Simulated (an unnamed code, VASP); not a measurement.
**One calculation of Si16O, two programs**

```
Si O
1.0
     0.00000    5.43000    5.43000
     5.43000    0.00000    5.43000
     5.43000    5.43000    0.00000
Si O
16 1
Direct
  0.97095 0.01770 0.01802
  0.11619 0.12985 0.13022
  0.00317 0.99183 0.50331
  0.14739 0.07254 0.64746
  0.00317 0.50293 0.99235
  0.14758 0.64714 0.07273
  0.99168 0.49163 0.49228
  0.11564 0.61551 0.61607
  0.49029 0.98997 0.99023
  0.61481 0.11418 0.11477
  0.51796 0.01762 0.47091
  0.63010 0.12981 0.61614
  0.51809 0.47036 0.01799
  0.63007 0.61587 0.13012
  0.49196 0.50290 0.50324
  0.57278 0.64698 0.64743
  0.29249 0.79201 0.79233
```

Alike in both runs: functional r2SCAN; dispersion D3(BJ); k mesh 2 × 2 × 2; occupations gaussian, width 0.05 eV; collinear spin.

The unnamed code relaxed the structure, and its values are those at the end. VASP's run is a single point on that final structure, the one shown.

|  | VASP | unnamed code |
| --- | --- | --- |
| version | VASP 6.6.1 | unnamed code |
| potentials or method | VASP PAW PBE potentials, release 64 (Si, O) | scalar-relativistic, plane waves, PAW |
| plane-wave cutoff (eV) | 520 | 500 |
| valence electrons in the cell | 70 | 70 |

|  | VASP | unnamed code | unnamed code less VASP |
| --- | --- | --- | --- |
| rms of the force components (eV/Å) | 0.008 | 0.005 | -0.0032 |
| net moment per atom (μB) | 0.00 | 0.00 | 0.000 |

VASP's potentials were made for PBE, not for r2SCAN. The unnamed code's warnings: dispersion damping borrowed, dispersion switch in reach, filled band counts differ across k points, seeded moment not kept.

The k mesh is coarse, so the values compare programs but aren't converged.

Cost of the runs:

|  | unnamed code | VASP |
| --- | --- | --- |
| wall time | 237 s | not given |
| run on | 4 threads | 1 core |
| processor | Arm Neoverse V2 | AMD EPYC 9R45 (Zen 5) |
| launch command | `dft run input.yaml --threads 4 --pin off --max-ram 10240MiB --backend cpu --events-out ev --progress --plain --runs-dir out` | `mpirun -np 1 vasp_std > vasp.out` |

Each time is that of a single run on a shared host, so it is rough. The unnamed code's time covers its whole relaxation, of 9 steps. The unnamed code was a development build.
